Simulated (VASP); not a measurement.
# AlGa2P3 in VASP: notebook

Runs on AlGa2P3. Level: PBE. Tasks: single point.

Program: VASP 6.6.1. These are calculated values, not measurements. Logs are shortened: lines on timing, memory, paths and dates and some standing lists are left out, and cuts for length are marked.

### 1 The cell of the first run

The structure is hexagonal, space group P6_3mc (No. 186). The conventional cell has a = 3.883 Å, b = 3.883 Å, c = 19.178 Å, α = 90.00°, β = 90.00°, γ = 120.00°. Within 3.1 Å of Al (site symmetry 3m) lie 4 P at 2.38 to 2.39 Å. Ga (site symmetry 3m) has 4 P at 2.38 to 2.39 Å within 3.1 Å. Ga (site symmetry 3m) has 4 P at 2.38 to 2.39 Å within 3.1 Å. P (site symmetry 3m) has 3 Al at 2.38 Å and 1 Ga at 2.39 Å within 3.1 Å. P (site symmetry 3m) has 4 Ga at 2.38 to 2.39 Å within 3.1 Å. P (site symmetry 3m) has 3 Ga at 2.38 Å and 1 Al at 2.39 Å within 3.1 Å.

### 2 Single point, PBE

The input, INCAR:

```
SYSTEM = AlGa2P3
PREC = Accurate
ENCUT = 520
EDIFF = 1E-7
ISMEAR = 0
SIGMA = 0.1
LREAL = .False.
LASPH = .True.
NELM = 60
ALGO = Normal
ISIF = 2
LWAVE = .False.
LCHARG = .False.
GGA = PE
NBANDS = 56
```

The input, KPOINTS:

```
Automatic mesh
0
Gamma
  6 6 1
  0 0 0
```

The input, POSCAR:

```
AlGa2P3
1.0
    3.8831227000      0.0000000000      0.0000000000
   -1.9415614000      3.3628829000      0.0000000000
    0.0000000000      0.0000000000     19.1776966000
Al Ga P
2 4 6
Direct
    0.6666667000      0.3333333000      0.8329960000
    0.3333333000      0.6666667000      0.3329960000
    0.6666667000      0.3333333000      0.1667810000
    0.6666667000      0.3333333000      0.5000740000
    0.3333333000      0.6666667000      0.0000740000
    0.3333333000      0.6666667000      0.6667810000
    0.6666667000      0.3333333000      0.2916070000
    0.6666667000      0.3333333000      0.6247880000
    0.6666667000      0.3333333000      0.9577540000
    0.3333333000      0.6666667000      0.1247880000
    0.3333333000      0.6666667000      0.4577540000
    0.3333333000      0.6666667000      0.7916070000
```

Potentials or basis: VASP PAW PBE potentials, release 64 (Al, Ga_d, P).

On the command line:

```
cat potpaw_PBE.64/Al/POTCAR potpaw_PBE.64/Ga_d/POTCAR potpaw_PBE.64/P/POTCAR > POTCAR
mpirun -np 1 vasp_std > vasp.out
```

OUTCAR:

```text
SYSTEM = AlGa2P3
   PREC = Accurate
   ENCUT = 520
   EDIFF = 1E-7
   ISMEAR = 0
   LREAL = .False.
   LASPH = .True.
   NELM = 60
   ISIF = 2
   GGA = PE

 ion  position               nearest neighbor table
   1  0.667  0.333  0.833-  12 2.38  12 2.38  12 2.38   9 2.39
   2  0.333  0.667  0.333-   7 2.38   7 2.38   7 2.38  11 2.39
   3  0.667  0.333  0.167-  10 2.38  10 2.38  10 2.38   7 2.39
   4  0.667  0.333  0.500-  11 2.38  11 2.38  11 2.38   8 2.39
   5  0.333  0.667  0.000-   9 2.38   9 2.38   9 2.38  10 2.39
   6  0.333  0.667  0.667-   8 2.38   8 2.38   8 2.38  12 2.39
   7  0.667  0.333  0.292-   2 2.38   2 2.38   2 2.38   3 2.39
   8  0.667  0.333  0.625-   6 2.38   6 2.38   6 2.38   4 2.39
   9  0.667  0.333  0.958-   5 2.38   5 2.38   5 2.38   1 2.39
  10  0.333  0.667  0.125-   3 2.38   3 2.38   3 2.38   5 2.39
  11  0.333  0.667  0.458-   4 2.38   4 2.38   4 2.38   2 2.39
  12  0.333  0.667  0.792-   1 2.38   1 2.38   1 2.38   6 2.39

  LATTYP: Found a hexagonal cell.
 ALAT       =     3.8831227000
 C/A-ratio  =     4.9387305222

  Lattice vectors:

 A1 = (   3.8831227000,   0.0000000000,   0.0000000000)
 A2 = (  -1.9415614000,   3.3628829000,   0.0000000000)
 A3 = (   0.0000000000,   0.0000000000,  19.1776966000)

Analysis of symmetry for initial positions (statically):
=====================================================================
 Subroutine PRICEL returns:
 Original cell was already a primitive cell.

 Routine SETGRP: Setting up the symmetry group for a
 hexagonal supercell.

 Subroutine GETGRP returns: Found 12 space group operations
 (whereof  6 operations were pure point group operations)
 out of a pool of 24 trial point group operations.

The static configuration has the point symmetry C_3v.
 The point group associated with its full space group is C_6v.

Analysis of symmetry for dynamics (positions and initial velocities):
=====================================================================
 Subroutine PRICEL returns:
 Original cell was already a primitive cell.

 Routine SETGRP: Setting up the symmetry group for a
 hexagonal supercell.

 Subroutine GETGRP returns: Found 12 space group operations
 (whereof  6 operations were pure point group operations)
 out of a pool of 24 trial point group operations.

The dynamic configuration has the point symmetry C_3v.
 The point group associated with its full space group is C_6v.

 Subroutine INISYM returns: Found 12 space group operations
 (whereof  6 operations are pure point group operations),
 and found     1 'primitive' translations

----------------------------------------------------------------------------------------

                                     Primitive cell

  volume of cell :     250.4317

  direct lattice vectors                    reciprocal lattice vectors
     3.883122700  0.000000000  0.000000000     0.257524698  0.148681958  0.000000000
    -1.941561400  3.362882900  0.000000000     0.000000000  0.297363908  0.000000000
     0.000000000  0.000000000 19.177696600     0.000000000  0.000000000  0.052143906

  length of vectors
     3.883122700  3.883122721 19.177696600     0.297363909  0.297363908  0.052143906

  position of ions in fractional coordinates (direct lattice)
     0.666666700  0.333333300  0.832996000
     0.333333300  0.666666700  0.332996000
     0.666666700  0.333333300  0.166781000
     0.666666700  0.333333300  0.500074000
     0.333333300  0.666666700  0.000074000
     0.333333300  0.666666700  0.666781000
     0.666666700  0.333333300  0.291607000
     0.666666700  0.333333300  0.624788000
     0.666666700  0.333333300  0.957754000
     0.333333300  0.666666700  0.124788000
     0.333333300  0.666666700  0.457754000
     0.333333300  0.666666700  0.791607000

  ion indices of the primitive-cell ions
   primitive index   ion index
                 1           1
                 2           2
                 3           3
                 4           4
                 5           5
                 6           6
                 7           7
                 8           8
                 9           9
                10          10
                11          11
                12          12

----------------------------------------------------------------------------------------

 KPOINTS: Automatic mesh

Automatic generation of k-mesh.
 Grid dimensions read from file:
 generate k-points for:    6    6    1

 Generating k-lattice:

  Cartesian coordinates                     Fractional coordinates (reciprocal lattice)
     0.042920783  0.024780326  0.000000000     0.166666667 -0.000000000  0.000000000
     0.000000000  0.049560651  0.000000000     0.000000000  0.166666667  0.000000000
     0.000000000  0.000000000  0.052143906     0.000000000  0.000000000  1.000000000

  Length of vectors
     0.049560652  0.049560651  0.052143906

  Shift w.r.t. Gamma in fractional coordinates (k-lattice)
     0.000000000  0.000000000  0.000000000

 Subroutine IBZKPT returns following result:
 ===========================================

 Found      7 irreducible k-points:

 Following reciprocal coordinates:
            Coordinates               Weight
  0.000000  0.000000  0.000000      1.000000
  0.166667  0.000000  0.000000      6.000000
  0.333333 -0.000000  0.000000      6.000000
  0.500000  0.000000  0.000000      3.000000
  0.166667  0.166667  0.000000      6.000000
  0.333333  0.166667  0.000000     12.000000
  0.333333  0.333333  0.000000      2.000000
   k-points           NKPTS =      7   k-points in BZ     NKDIM =      7   number of bands    NBANDS=     56
   number of dos      NEDOS =    301   number of ions     NIONS =     12
   total plane-waves  NPLWV = 129600
   dimension x,y,z NGX =    30 NGY =   30 NGZ =  144
   dimension x,y,z NGXF=    60 NGYF=   60 NGZF=  288
   ions per type =               2   4   6
   NGX,Y,Z   is equivalent  to a cutoff of  12.84, 12.84, 12.48 a.u.
   NGXF,Y,Z  is equivalent  to a cutoff of  25.69, 25.69, 24.97 a.u.
 SYSTEM =  AlGa2P3
   PREC   = accura    normal or accurate (medium, high low for compatibility)
   ISTART =      0    job   : 0-new  1-cont  2-samecut
   ICHARG =      2    charge: 1-file 2-atom 10-const
   ISPIN  =      1    spin polarized calculation?
   LNONCOLLINEAR =      F non collinear calculations
   LSORBIT =      F    spin-orbit coupling
   LASPH  =      T    aspherical Exc in radial PAW
   ENCUT  =  520.0 eV  38.22 Ry    6.18 a.u.   7.22  7.22 35.66*2*pi/ulx,y,z
   NELM   =     60;   NELMIN=  2; NELMDL= -5     # of ELM steps
   EDIFF  = 0.1E-06   stopping-criterion for ELM
   LREAL  =      F    real-space projection
   EDIFFG = 0.1E-05   stopping-criterion for IOM
   NSW    =      0    number of steps for IOM
   IBRION =     -1    ionic relax: 0-MD 1-quasi-New 2-CG
   NFREE  =      0    steps in history (QN), initial steepest desc. (CG)
   ISIF   =      2    stress and relaxation
   ISYM   =      2    0-nonsym 1-usesym 2-fastsym
   POTIM  = 0.5000    time-step for ionic-motion
   TEBEG  =    0.0;   TEEND  =   0.0 temperature during run
   PSTRESS=    0.0 pullay stress
   NELECT =      88.0000    total number of electrons
   NUPDOWN=      -1.0000    fix difference up-down
   EMIN   =  10.00;   EMAX   =-10.00  energy-range for DOS
   EFERMI =   0.00;   METHOD = LEGACY
   ISMEAR =     0;   SIGMA  =   0.10  broadening in eV -4-tet -1-fermi 0-gaus
   EFERMI_NEDOS =   21; number of points for ismear=-14 and -15
   IALGO  =     38    algorithm
   IMIX   =      4    mixing-type and parameters
     AMIX     =   0.40;   BMIX     =  1.00
     AMIX_MAG =   1.60;   BMIX_MAG =  1.00
  volume/ion in A,a.u.               =      20.87       140.83
  Fermi-wavevector in a.u.,A,eV,Ry     =   1.155241  2.183089 18.158090  1.334582
  Thomas-Fermi vector in A             =   2.291871
   LORBIT       =      0    0 simple, 1 ext, 2 COOP (PROOUT), +10 PAW based schemes
   GGA     = PE    functional components
   LHFCALC =     F    Hartree Fock is set to
   AEXX    =    0.0000 exact exchange contribution
   IVDW    =     0    specifies the selected vdW correction
   LEPSILON=     F    determine dielectric tensor
   LRPA    =     F    only Hartree local field effects (RPA)
 non-spin polarized calculation
 Gauss-broadening in eV      SIGMA  =   0.10
  energy-cutoff  :      520.00
  volume of cell :      250.43
 maximum number of plane-waves:      6765
 NGX is ok and might be reduce to    30

 number of electron      88.0000025 magnetization

 Free energy of the ion-electron system (eV)
  ---------------------------------------------------
  ext. energy  EPLUGINS =         0.00000000
  ---------------------------------------------------
  free energy    TOTEN  =       -57.09704944 eV

  energy without entropy =      -57.09704944  energy(sigma->0) =      -57.09704944

 E-fermi :   4.9001     XC(G=0):  -9.4919

 val. band max:        4.4658658042   @ k =   0.0000   0.0000   0.0000
 cond. band min:       5.8824655929   @ k =   0.5000   0.0000   0.0000
 fundamental gap:      1.4165997887
 Fermi energy:         4.9000703654

 k-point     1 :       0.0000    0.0000    0.0000
  band No.  band energies     occupation
      1     -10.0743      2.00000
      2     -10.0742      2.00000
      3     -10.0365      2.00000
      4     -10.0364      2.00000
      5     -10.0141      2.00000
      6     -10.0141      2.00000
[... 48 lines left out ...]
     55       8.6762      0.00000
     56       8.6862      0.00000

 k-point     2 :       0.1667    0.0000    0.0000
  band No.  band energies     occupation
      1     -10.0818      2.00000
      2     -10.0818      2.00000
      3     -10.0400      2.00000
      4     -10.0391      2.00000
      5     -10.0215      2.00000
      6     -10.0204      2.00000
[... 288 lines left out ...]
  band No.  band energies     occupation
      1     -10.1060      2.00000
      2     -10.1060      2.00000
      3     -10.0714      2.00000
      4     -10.0714      2.00000
      5     -10.0095      2.00000
      6     -10.0095      2.00000
[... 48 lines left out ...]
     55      10.7588      0.00000
     56      10.8432      0.00000

------------------------ aborting loop because EDIFF is reached ----------------------------------------

  FORCE on cell =-STRESS in cart. coord.  units (eV):
  Direction    XX          YY          ZZ          XY          YZ          ZX
  --------------------------------------------------------------------------------------
  -------------------------------------------------------------------------------------
  Total        0.0701867      0.0701867     -0.0033046     -0.0000000      0.0000000      0.0000000
  in kB        0.4490308      0.4490308     -0.0211417     -0.0000000      0.0000000      0.0000000
  external PRESSURE =       0.2923066 kB  Pullay stress =       0.0000000 kB

 VOLUME and BASIS-vectors are now :
 -----------------------------------------------------------------------------
  energy-cutoff  :      520.00
  volume of cell :      250.43
      direct lattice vectors                 reciprocal lattice vectors
     3.883122700  0.000000000  0.000000000     0.257524698  0.148681958  0.000000000
    -1.941561400  3.362882900  0.000000000     0.000000000  0.297363908  0.000000000
     0.000000000  0.000000000 19.177696600     0.000000000  0.000000000  0.052143906

 POSITION                                       TOTAL-FORCE (eV/Angst)
 -----------------------------------------------------------------------------------
      1.94156      1.12096     15.97494        -0.000000     -0.000000     -0.002308
     -0.00000      2.24192      6.38610        -0.000000     -0.000000     -0.002308
      1.94156      1.12096      3.19848        -0.000000      0.000000     -0.001609
      1.94156      1.12096      9.59027         0.000000      0.000000     -0.002059
     -0.00000      2.24192      0.00142        -0.000000     -0.000000     -0.002059
     -0.00000      2.24192     12.78732         0.000000     -0.000000     -0.001609
      1.94156      1.12096      5.59235        -0.000000     -0.000000      0.007173
      1.94156      1.12096     11.98199         0.000000     -0.000000      0.002173
      1.94156      1.12096     18.36752         0.000000     -0.000000     -0.003370
     -0.00000      2.24192      2.39315        -0.000000      0.000000      0.002173
     -0.00000      2.24192      8.77867        -0.000000      0.000000     -0.003370
     -0.00000      2.24192     15.18120         0.000000      0.000000      0.007173
 -----------------------------------------------------------------------------------
    total drift:                                0.000030     -0.000019     -0.000937

  FREE ENERGIE OF THE ION-ELECTRON SYSTEM (eV)
  ---------------------------------------------------
  free  energy   TOTEN  =       -57.0970494424 eV

  energy  without entropy=      -57.0970494424  energy(sigma->0) =      -57.09704944
```

It took 2.7 min on 1 thread of AMD EPYC 7R13 (Zen 3), shared host; peak memory 0.35 GiB.

Results:

| Quantity | Value |
| --- | --- |
| Free energy | -57.0970 eV |
| Pressure | 0.0 GPa |
| Largest force | 0.007 eV/Å |
| Band gap on the k mesh | 1.42 eV (least direct gap 1.54 eV) |

Forces on the atoms (eV/Å):
```
Al   0.000  0.000 -0.002
Al   0.000  0.000 -0.002
Ga   0.000  0.000 -0.002
Ga   0.000  0.000 -0.002
Ga   0.000  0.000 -0.002
Ga   0.000  0.000 -0.002
P    0.000  0.000  0.007
P    0.000  0.000  0.002
P    0.000  0.000 -0.003
P    0.000  0.000  0.002
P    0.000  0.000 -0.003
P    0.000  0.000  0.007
```

Levels at points of the mesh, in eV from the valence-band top:
```csv
k point,band 42,band 43,band 44,band 45,band 46,band 47
"(0.00, 0.00, 0.00)",-0.18,0.00,0.00,1.54,1.70,1.76
"(0.50, 0.00, 0.00)",-1.56,-1.49,-1.07,1.42,1.61,1.91
```

### 3 Single point, PBE

INCAR is that of step 2.

KPOINTS is that of step 2.

The input, POSCAR:

```
AlGa2P3
1.0
    3.8831226976      0.0000000289      0.0000000000
   -1.9415613738      3.3628828877      0.0000000000
    0.0000000000      0.0000000000     19.1776966000
Al Ga P
2 4 6
Direct
    0.6666666667      0.3333333333      0.8329960000
    0.3333333333      0.6666666667      0.3329960000
    0.6666666667      0.3333333333      0.1667810000
    0.6666666667      0.3333333333      0.5000740000
    0.3333333333      0.6666666667      0.0000740000
    0.3333333333      0.6666666667      0.6667810000
    0.6666666667      0.3333333333      0.2916070000
    0.6666666667      0.3333333333      0.6247880000
    0.6666666667      0.3333333333      0.9577540000
    0.3333333333      0.6666666667      0.1247880000
    0.3333333333      0.6666666667      0.4577540000
    0.3333333333      0.6666666667      0.7916070000
```

Potentials or basis: VASP PAW PBE potentials, release 64 (Al, Ga_d, P).

On the command line:

```
cat potpaw_PBE.64/Al/POTCAR potpaw_PBE.64/Ga_d/POTCAR potpaw_PBE.64/P/POTCAR > POTCAR
mpirun -np 1 vasp_std > vasp.out
```

Wall time 2.8 min (1 thread of AMD EPYC 7R13 (Zen 3), shared host); peak memory 0.35 GiB.

Results (log left out):

```
Free energy            : -57.0970 eV
Pressure               : 0.0 GPa
Largest force          : 0.007 eV/Å
Band gap on the k mesh : 1.42 eV (least direct gap 1.54 eV)
```

Forces in eV/Å, atoms in the order of the input:
```
Al   0.000  0.000 -0.002
Al   0.000  0.000 -0.002
Ga   0.000  0.000 -0.002
Ga   0.000  0.000 -0.002
Ga   0.000  0.000 -0.002
Ga   0.000  0.000 -0.002
P    0.000  0.000  0.007
P    0.000  0.000  0.002
P    0.000  0.000 -0.003
P    0.000  0.000  0.002
P    0.000  0.000 -0.003
P    0.000  0.000  0.007
```

Levels at points of the mesh, in eV from the valence-band top:
```csv
k point,band 40,band 41,band 42,band 43,band 44,band 45,band 46,band 47,band 48,band 49
"(0.00, 0.00, 0.00)",-0.23,-0.23,-0.18,0.00,0.00,1.54,1.70,1.76,2.58,2.60
"(0.50, 0.00, 0.00)",-1.69,-1.60,-1.56,-1.49,-1.07,1.42,1.61,1.91,1.96,2.06
```

(Continued in part 2 of 2.)
